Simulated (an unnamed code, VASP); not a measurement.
AlN in VASP and in the unnamed code

INCAR

```
SYSTEM = AlN
  PREC = Accurate
  ENCUT = 600
  EDIFF = 1E-6
  ISMEAR = 0
  SIGMA = 0.1
  LREAL = .False.
  LASPH = .True.
  NELM = 100
  ALGO = Normal
  ISIF = 3
  LWAVE = .False.
  LCHARG = .False.
  GGA = PE
  IBRION = 2
  NSW = 90
  EDIFFG = -0.04
```

KPOINTS

```
Automatic mesh
0
Gamma
  8 8 4
  0 0 0
```

Contents of POSCAR:

```
AlN
1.0
    2.0929757400     -1.5575352800      0.0000000000
    2.0929757400      1.5575352800      0.0000000000
   -1.5583982700      0.0000000000      4.4775902300
Al N
2 2
Direct
    0.4901093500      0.8223851100      0.6464666700
    0.8223851100      0.4901093500      0.1464666700
    0.1776148900      0.5098906500      0.8535333300
    0.5098906500      0.1776148900      0.3535333300
```

Input for the unnamed code:

```yaml
crystal:
  lattice:
    - [2.09297574, -1.55753528, 0.0]
    - [2.09297574, 1.55753528, 0.0]
    - [-1.55839827, 0.0, 4.47759023]
  atoms:
    - { symbol: Al, position: [0.49010935, 0.82238511, 0.64646667] }
    - { symbol: Al, position: [0.82238511, 0.49010935, 0.14646667] }
    - { symbol: "N", position: [0.17761489, 0.50989065, 0.85353333] }
    - { symbol: "N", position: [0.50989065, 0.17761489, 0.35353333] }
basis:
  ecutwfc: 420
kpoints:
  mp_grid: { grid: [8, 8, 4] }
hamiltonian:
  xc: pbe
scf:
  occupations: { method: gaussian, width: 0.1 }
  lower_state_search: "off"
output:
  forces: true
  stress: true
  eigenvalues: true
relax:
  adjacent_minimum: "off"
  f_tol: 0.04
  max_steps: 70
  cell: { stress_tol: 0.4 }
```

Alike in both runs: task relaxation of cell and atoms; functional PBE; k mesh 8 × 8 × 4; occupations gaussian, width 0.1 eV; no spin polarisation.

```csv
,VASP,unnamed code
version,VASP 6.6.1,unnamed code
potentials or method,"VASP PAW PBE potentials, release 64 (Al, N), cutoff 600 eV","scalar-relativistic, plane waves, PAW"
valence electrons in the cell,16,16
```

```csv
,VASP,unnamed code,unnamed code less VASP
"gap on the k mesh at the Fermi level, each at its own relaxed structure (eV)",4.42,4.43,+0.009
relaxed volume (Å³/atom),8.41,8.43,+0.020
relaxed cell length with the largest relative difference (Å),2.875,2.878,+0.0033
```

Noted on VASP's run: the volume moved by over 15 %.

Time and hardware:

|  | VASP | unnamed code |
| --- | --- | --- |
| wall time | not given | 102 s |
| run on | 1 core | 1 thread |
| processor | AMD EPYC 7R13 (Zen 3) | Intel Xeon at 2.5 GHz (Skylake/Cascade Lake) |
| launch command | `mpirun -np 1 vasp_std > vasp.out` | `dft run input.yaml --threads 1 --pin off --max-ram 2560MiB --backend cpu --events-out ev --progress --plain --runs-dir out` |

Each time is that of a single run on a host shared with other jobs, which can slow it. The unnamed code's time covers its whole relaxation, of 10 steps. The unnamed code was a development build. These times show the scale of the cost.
